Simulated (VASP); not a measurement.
Wanted: the native input for a VASP 6.6.1 run.

- Task: single point
- Functional: LDA
- Potentials or basis: VASP PAW LDA potentials, release 64 (Al)
- Cutoff: 500 eV
- k mesh: 17 × 17 × 17
- Occupations: methfessel-paxton, width 0.1 eV
- Spin: no spin polarisation
- Dipole correction: no
- Further INCAR settings: ALGO = Normal; EDIFF = 1e-06; NBANDS = 8

The structure of Al lies in POSCAR:

```
Al
1.0
    0.0000000000      1.9915367959      1.9915367959
    1.9915367959      0.0000000000      1.9915367959
    1.9915367959      1.9915367959      0.0000000000
Al
1
Direct
    0.0000000000      0.0000000000      0.0000000000
```

One way to write it, as run:

INCAR

```
PREC = Accurate
ENCUT = 500
EDIFF = 1E-6
ISMEAR = 1
SIGMA = 0.1
LREAL = F
LASPH = T
NELM = 120
ALGO = Normal
ISIF = 2
LWAVE = F
LCHARG = T
LELF = T
LVHAR = T
NBANDS = 8
GGA_COMPAT = F
```

KPOINTS

```
Automatic mesh
0
Gamma
  17 17 17
```

Potentials or basis: VASP PAW LDA potentials, release 64 (Al).

Run with:

```console
$ cat potpaw_LDA.64/Al/POTCAR > POTCAR
$ mpirun -np 1 vasp_std > vasp.out
```

Results of the run:

```
Pressure               : 0.0 GPa
Band gap on the k mesh : zero (an odd number of electrons rules out a gap without spin polarisation)
```

It took 15 s on 1 thread of Intel Xeon 8481C, with other jobs on the host, peak memory 0.13 GiB.
